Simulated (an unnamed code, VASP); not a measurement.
**Two plane-wave programs on NaBI4**

```
Na B I
1.0
     7.12967    0.00729   -0.19936
     3.03192    6.45374   -0.11622
     1.25674    0.65927   11.49022
Na B I
2 2 8
Cartesian
  0.0991 0.0923 0.5666
  5.5809 3.5171 5.0197
  4.6107 2.9374 0.0248
  1.0930 0.6308 5.5629
  5.2264 5.9769 7.0754
  5.2367 1.9666 1.9913
  6.3832 2.1602 9.8526
  4.7132 6.1419 3.4551
  2.3936 3.3643 0.0605
  5.9953 0.4484 5.7118
  6.9817 5.5387 11.1910
  8.7781 2.8268 5.3614
```

Alike in both runs: functional PBE; k mesh 4 × 4 × 2; no spin polarisation.

The unnamed code relaxed the structure, and its values are those at the end. VASP's run is a single point on that final structure, the one shown.

```csv
,VASP,unnamed code
version,VASP 6.6.1,unnamed code
potentials or method,"VASP PAW PBE potentials, release 64 (Na_pv, B, I)","scalar-relativistic, plane waves, PAW"
plane-wave cutoff (eV),500,420
occupations,"gaussian, width 0.01 eV",fixed
valence electrons in the cell,76,160
```

The unnamed code gave:

```
gap on the k mesh at the Fermi level (eV) : 3.05
least direct gap on the mesh (eV)         : 3.05
pressure (GPa)                            : 0.0
```

**Question.** What did VASP give for the same quantities?

**Answer.** gap on the k mesh at the Fermi level (eV): 3.06; least direct gap on the mesh (eV): 3.06; pressure (GPa): 0.0.

VASP's potentials hold 76 valence electrons a cell and the unnamed code's 160, so a difference there can come from the potentials and not from the codes.

Neither program's run includes spin-orbit coupling.

How long it took:

- unnamed code: 11 min of wall time on 1 thread of an AMD EPYC 9R45 (Zen 5), started by `dft run input.yaml --threads 1 --pin off --max-ram 2560MiB --backend cpu --events-out ev --progress --plain --runs-dir out`.

Each time is that of a single run on a host shared with other jobs, which can slow it. The unnamed code's time covers its whole relaxation, of 20 steps. The unnamed code was a development build. These times show the scale of the cost.
